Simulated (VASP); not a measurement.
## FeSi2: vibrations by perturbation theory with LDA

FeSi2:

```
CELL_PARAMETERS angstrom
2.64159 0.00000 0.00000
0.00000 2.64159 0.00000
0.00000 0.00000 5.04137
ATOMIC_POSITIONS crystal
Fe 0.00000 0.00000 0.00000
Si 0.50000 0.50000 0.27175
Si 0.50000 0.50000 0.72825
```

```
Program                : VASP 6.6.1
Task                   : vibrations by perturbation theory
Functional             : LDA
Potentials or basis    : VASP PAW LDA potentials, release 64 (Fe, Si)
Cutoff                 : 520 eV
k mesh                 : 16 × 16 × 8
Occupations            : fermi-dirac, width 0.15 eV
Spin                   : no spin polarisation
Dipole correction      : no
Further INCAR settings : ALGO = Normal; EDIFF = 1e-08; NBANDS = 15; IBRION = 8; NSW = 1
```

The highest phonon frequency at Γ is 578 cm⁻¹.

Phonon frequencies in cm⁻¹ (negative: imaginary):
```tsv
q point	frequencies
(0.000, 0.000, 0.000)	0 0 0 240 240 313 313 383 578
```

It took 6.2 min on 1 thread of Intel(R) Xeon(R) 6975P-C (Granite Rapids), on a shared host, peak memory 0.9 GiB.

Caveat: the cell stands under pressure or tension, which shifts response properties; the run has no spin polarisation. Spin polarisation is off, so any magnetic state and its effect on volume and gap are missing.
